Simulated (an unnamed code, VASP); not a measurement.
**Ca in VASP and in the unnamed code**

```
Ca
1.0
     0.00000    2.67145    2.67145
     2.67145    0.00000    2.67145
     2.67145    2.67145    0.00000
Ca
1
Direct
  0.00000 0.00000 0.00000
```

Alike in both runs: task single point; functional LDA; k mesh 10 × 10 × 10; no spin polarisation.

|  | VASP | unnamed code |
| --- | --- | --- |
| version | VASP 6.6.1 | unnamed code |
| potentials or method | VASP PAW LDA potentials, release 64 (Ca_sv), cutoff 520 eV | plane waves (420 eV) with PAW, scalar-relativistic |
| occupations | methfessel-paxton of order 1, width 0.03 eV | cold, width 0.03 eV |
| valence electrons in the cell | 10 | 10 |

|  | VASP | unnamed code | unnamed code less VASP |
| --- | --- | --- | --- |
| pressure (GPa) | -0.1 | 0.0 | +0.03 |

LDA's correlation is that of Perdew and Zunger in VASP and of Perdew and Wang (1992) in the unnamed code.

How long it took:

|  | VASP | unnamed code |
| --- | --- | --- |
| wall time | not given | 0.42 s |
| run on | 1 core | 2 threads |
| processor | Intel Xeon Platinum 8259CL (Skylake/Cascade Lake) | Intel Xeon 6975P-C (Granite Rapids) |
| launch command | `mpirun -np 1 vasp_std > vasp.out` | `dft run input.yaml --threads 2 --pin off --max-ram 5120MiB --backend cpu --events-out ev --progress --plain --runs-dir out` |

Each run was timed once on a host shared with other jobs, which can slow it. A time includes anything else that the run computed. The unnamed code was a development build. These times show the scale of the cost.
